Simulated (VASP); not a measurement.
Crystal: ZrS2.

```
CELL_PARAMETERS angstrom
3.69138 0.00000 0.00000
-1.84569 3.19683 0.00000
0.00000 0.00000 6.04108
ATOMIC_POSITIONS crystal
Zr 0.00000 0.00000 0.00000
S 0.66667 0.33333 0.76209
S 0.33333 0.66667 0.23791
```

Base run:

```yaml
Program: VASP 6.6.1
Functional: r2SCAN
Potentials_or_basis: VASP PAW PBE potentials, release 64 (Zr_sv, S)
Cutoff: 550 eV
k_mesh: 6 × 6 × 3
Occupations: fermi-dirac, width 0.02 eV
Spin: no spin polarisation
```

Its results: band gap on the k mesh 1.43 eV (least direct gap 1.95 eV); pressure 0.0 GPa; largest force 0.023 eV/Å.

Task: The run is repeated on the same cell with these changes: k mesh from 6 × 6 × 3 to 4 × 4 × 2. What comes out?

Result: Band gap on the k mesh 1.37 eV (least direct gap 1.93 eV); pressure 0.3 GPa; largest force 0.036 eV/Å.

Caveats: some runs use coarse meshes; the PAW data sets were made with another functional, which shifts forces and pressure a little.

A k mesh can miss the band edges.

Timing: of two timed runs behind this (r2SCAN single point; inputs of 3 atoms), the shorter took 78 s of wall time and the longer 99 s, on one MPI rank of Intel Xeon 8259CL. Launch command: `mpirun -np 1 vasp_std > vasp.out`. The hosts were shared with other jobs.
